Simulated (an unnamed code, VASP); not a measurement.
# One calculation of Au, two programs

```
Au
1.0
     2.79356    0.00000    0.00000
    -1.39678    2.41929    0.00000
     0.00000    0.00000    4.55105
Au
2
Direct
  0.33333 0.66667 0.75000
  0.66667 0.33333 0.25000
```

Change from the starting cell: strain -0.025 along x and y, -0.050 along z, atoms carried along.

Alike in both runs: task single point; functional PBEsol; k mesh 24 × 24 × 12; occupations gaussian, width 0.15 eV; no spin polarisation.

|  | VASP | unnamed code |
| --- | --- | --- |
| version | VASP 6.6.1 | unnamed code |
| potentials or method | VASP PAW PBE potentials, release 64 (Au) | scalar-relativistic, plane waves, PAW |
| plane-wave cutoff (eV) | 520 | 420 |
| valence electrons in the cell | 22 | 38 |

|  | VASP | unnamed code | unnamed code less VASP |
| --- | --- | --- | --- |
| gap on the k mesh at the Fermi level (eV) | none | none | - |
| pressure (GPa) | 23.4 | 23.7 | +0.31 |
| traceless stress, the component that is largest in VASP (GPa) | 2.60 | 2.62 | +0.020 |

VASP's potentials were made for PBE, not for PBEsol. A gap of «none» marks a metal or a gap that the smearing closes. With one functional, cell and mesh, what is left measures potentials, basis and numerics. VASP's potentials hold 22 valence electrons a cell and the unnamed code's 38, so a difference there can come from the potentials and not from the codes.

Neither program's run includes spin-orbit coupling.

Cost of the runs:

|  | VASP | unnamed code |
| --- | --- | --- |
| wall time | not given | 4 s |
| run on | 1 core | 2 threads |
| processor | AMD EPYC 9R45 (Zen 5) | Intel Xeon 6975P-C (Granite Rapids) |
| launch command | `mpirun -np 1 vasp_std > vasp.out` | `dft run input.yaml --threads 2 --pin off --max-ram 5120MiB --backend cpu --events-out ev --progress --plain --runs-dir out` |

Each time is that of a single run on a shared host, so it is rough. A time includes anything else that the run computed. The unnamed code was a development build. These times show the scale of the cost.
